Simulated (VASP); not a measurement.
Wanted: the native input for a VASP 6.6.1 run.

```
Task                   : single point
Functional             : PBEsol
Potentials or basis    : VASP PAW PBE potentials, release 64 (Ce, C)
Cutoff                 : 520 eV
k mesh                 : 10 × 10 × 10
Occupations            : gaussian, width 0.05 eV
Spin                   : no spin polarisation
Dipole correction      : no
Further INCAR settings : ALGO = Normal; EDIFF = 1e-06; NBANDS = 15
```

The structure of CeC lies in POSCAR:

```
CeC
1.0
    0.0000000000      2.7113585900      2.7113585900
    2.7113585900      0.0000000000      2.7113585900
    2.7113585900      2.7113585900      0.0000000000
Ce C
1 1
Direct
    0.0368818792     -0.0368818792      0.0368818792
    0.2500000000      0.2500000000      0.2500000000
```

This cell differs from its parent crystal: atom 1 (Ce) moved 0.2 Å along y.

These files were run (other wordings do the same):

INCAR

```
ALGO = Normal
EDIFF = 1E-6
ENCUT = 520
GGA = PS
ISIF = 2
ISMEAR = 0
LASPH = True
LCHARG = False
LREAL = False
LWAVE = False
NBANDS = 15
NELM = 100
PREC = Accurate
SIGMA = 0.05
```

KPOINTS

```
k-points
0
Gamma
  10 10 10
```

Potentials or basis: VASP PAW PBE potentials, release 64 (Ce, C).

Run with:

```sh
$ cat potpaw_PBE.64/Ce/POTCAR potpaw_PBE.64/C/POTCAR > POTCAR
$ mpirun -np 1 vasp_std > vasp.out
```

Results of the run:

```
Pressure               : 1.1 GPa
Largest force          : 1.138 eV/Å
Band gap on the k mesh : zero (band 8 reaches 6.16 eV, above the bottom of band 9 at 6.09 eV)
```

Caveat: the cell differs from its parent crystal (atom 1 (Ce) moved 0.2 Å along y); the PAW data sets were made with another functional, which shifts forces and pressure a little; spin-orbit coupling is left out, which moves the levels of the heavy elements; without U or exact exchange the f levels are misplaced, which can close gaps and shift moments and volumes.

Run time: 78 s on 1 thread of Intel(R) Xeon(R) 6975P-C (Granite Rapids), with other jobs on the host, peak memory 0.28 GiB.
